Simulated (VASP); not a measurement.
Wanted: the native input for a VASP 6.6.1 run.

```
Task                   : single point
Functional             : PBE
Dispersion             : D3(BJ)
Potentials or basis    : VASP PAW PBE potentials, release 64 (Al)
Cutoff                 : 500 eV
k mesh                 : 18 × 18 × 4
Occupations            : gaussian, width 0.15 eV
Spin                   : no spin polarisation
Dipole correction      : no
Further INCAR settings : ALGO = Normal; EDIFF = 1e-06; NBANDS = 14; ISYM = 0
```

The structure of Al lies in POSCAR:

```
Al
1.0
    2.7392771904      0.0000000000      0.0000000000
   -1.3696385952      2.3722836349      0.0000000000
    0.0000000000      0.0000000000      9.2410470711
Al
4
Direct
    0.0000000000      0.0000000000      0.0000000000
    0.3333333333      0.6666666667      0.2500000000
    0.0000000000      0.0000000000      0.5000000000
    0.6666666667      0.3333333333      0.7500000000
```

This isn't the form of Al at room conditions, which is fcc.

One way to write it, as run:

INCAR

```
SYSTEM = Al
ALGO = Normal
EDIFF = 1E-6
ENCUT = 500
GGA = PE
GGA_COMPAT = .FALSE.
ISIF = 2
ISMEAR = 0
ISYM = 0
IVDW = 12
LASPH = .TRUE.
LCHARG = .FALSE.
LREAL = .FALSE.
LWAVE = .FALSE.
NBANDS = 14
NELM = 120
PREC = Accurate
SIGMA = 0.15
```

KPOINTS

```
k-points
0
G
  18 18 4
  0 0 0
```

Potentials or basis: VASP PAW PBE potentials, release 64 (Al).

Command:

```console
$ cat potpaw_PBE.64/Al/POTCAR > POTCAR
$ mpirun -np 1 vasp_std > vasp.out
```

Results of the run:

The pressure is 5.4 GPa, the band gap on the k mesh is zero (bands 6 and 7 overlap by 5.18 eV) and the dispersion energy per atom is -0.371 eV.

Caveat: the cell stands under pressure.

Wall time 5.8 min on 1 thread of Oxide Virtual Turin-like Processor, with other jobs on the host, peak memory 0.44 GiB.
